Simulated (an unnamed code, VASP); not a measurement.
# BiTe: VASP beside the unnamed code

```xyz
32
Lattice="-6.5024 -6.5024 6.5024 6.5024 6.5024 6.5024 -6.5024 6.5024 -6.5024" Properties=species:S:1:pos:R:3 pbc="T T T"
Bi    0.0000    3.2512    3.2512
Bi    0.0000    0.0000    6.5024
Bi    3.2512    3.2512    6.5024
Bi   -6.5024    3.2512    3.2512
Bi   -3.2512    6.5024    3.2512
Bi   -6.5024    3.2512   -3.2512
Bi    0.0000    6.5024    0.0000
Bi   -3.2512    3.2512    6.5024
Bi   -6.5024    0.0000    0.0000
Bi   -3.2512    3.2512    0.0000
Bi    3.2512    6.5024    3.2512
Bi   -6.5024   -3.2512    3.2512
Bi   -3.2512    0.0000    3.2512
Bi    0.0000    0.0000    0.0000
Bi   -3.2512   -3.2512    6.5024
Bi   -3.2512    6.5024   -3.2512
Te    3.2512    3.2512    3.2512
Te   -3.2512    6.5024    0.0000
Te    0.0000    9.7536    0.0000
Te   -3.2512    3.2512    3.2512
Te    0.0000    6.5024    3.2512
Te   -3.2512    3.2512   -3.2512
Te   -3.2512    0.0000    6.5024
Te    0.0000    3.2512    6.5024
Te   -3.2512    0.0000    0.0000
Te    0.0000    3.2512    0.0000
Te    0.0000    0.0000    9.7536
Te   -3.2512   -3.2512    3.2512
Te    0.0000    0.0000    3.2512
Te   -9.7536    0.0000    0.0000
Te   -6.5024    3.2512    0.0000
Te   -6.5024    0.0000    3.2512
```

Alike in both runs: task single point; functional PBE; k mesh 3 × 3 × 3; occupations gaussian, width 0.1 eV; no spin polarisation.

```csv
,VASP,unnamed code
version,VASP 6.6.1,unnamed code
potentials or method,"VASP PAW PBE potentials, release 64 (Bi_d, Te)","scalar-relativistic, plane waves, PAW"
plane-wave cutoff (eV),520,420
valence electrons in the cell,336,496
```

|  | VASP | unnamed code | unnamed code less VASP |
| --- | --- | --- | --- |
| gap on the k mesh at the Fermi level (eV) | none | none | - |
| pressure (GPa) | -0.1 | 0.0 | +0.11 |

A gap of «none» marks a metal or a gap that the smearing closes. The functional is the same, so the differences come from potentials, cutoffs and numerics. VASP's potentials hold 336 valence electrons a cell and the unnamed code's 496, so a difference there can come from the potentials and not from the codes.

Neither program's run includes spin-orbit coupling. Noted on VASP's run: too few bands were computed for a metal, which touches its energy and stress.

Run times:

|  | VASP | unnamed code |
| --- | --- | --- |
| wall time | not given | 37 s |
| run on | 1 core | 4 threads |
| processor | virtual AMD Turin | Arm Neoverse V2 |
| launch command | `mpirun -np 1 vasp_std > vasp.out` | `dft run input.yaml --threads 4 --pin off --max-ram 10240MiB --backend cpu --events-out ev --progress --plain --runs-dir out` |

Each time is that of a single run on a shared host, so it is rough. A time includes anything else that the run computed. The unnamed code was a development build.
